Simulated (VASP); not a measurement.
A run of VASP 6.6.1 is set up as follows.

INCAR

```
SYSTEM = GaP4
PREC = Accurate
ENCUT = 600
EDIFF = 1E-6
ISMEAR = 0
SIGMA = 0.1
LREAL = .FALSE.
LASPH = .TRUE.
NELM = 100
ALGO = Normal
ISIF = 3
LWAVE = .FALSE.
LCHARG = .FALSE.
GGA = PE
IBRION = 2
NSW = 100
EDIFFG = -0.01
```

Contents of KPOINTS:

```
Automatic mesh
0
G
  8 8 8
  0 0 0
```

The input POSCAR:

```
GaP4
1.0
    0.0000000000      4.9489439707      4.9489439707
    4.9489439707      0.0000000000      4.9489439707
    4.9489439707      4.9489439707      0.0000000000
Ga P
1 4
Direct
    0.5000000000      0.5000000000      0.5000000000
    0.6697843082      0.9906470755      0.6697843082
    0.6697843082      0.6697843082      0.6697843082
    0.9906470755      0.6697843082      0.6697843082
    0.6697843082      0.6697843082      0.9906470755
```

Potentials or basis: VASP PAW PBE potentials, release 64 (Ga_d, P).

Launch:

```console
$ cat potpaw_PBE.64/Ga_d/POTCAR potpaw_PBE.64/P/POTCAR > POTCAR
$ mpirun -np 1 vasp_std > vasp.out
```

Task: Predict the relaxed volume.

Result: 48.73 Å³/atom.

Task: Predict the relaxed cell.

Result: a = 7.011 Å, b = 7.011 Å, c = 7.011 Å, α = 60.00°, β = 60.00°, γ = 60.00°.

Task: What does it give for the space group after relaxing (to 0.1 Å)?

Result: F-43m (No. 216).

Forces on the atoms (eV/Å):
```
Ga   0.000  0.000  0.000
P   -0.003  0.003 -0.003
P    0.003  0.003  0.003
P    0.003 -0.003 -0.003
P   -0.003 -0.003  0.003
```

Caveat: an odd number of electrons without spin polarisation forces a metal; a magnetic or distorted state may lie lower.

The PBE cell relaxation behind this (5 atoms in its input) took 7.3 min of wall time on one MPI rank of Intel Xeon 6975P-C (Granite Rapids). The host was shared, so the time is rough.
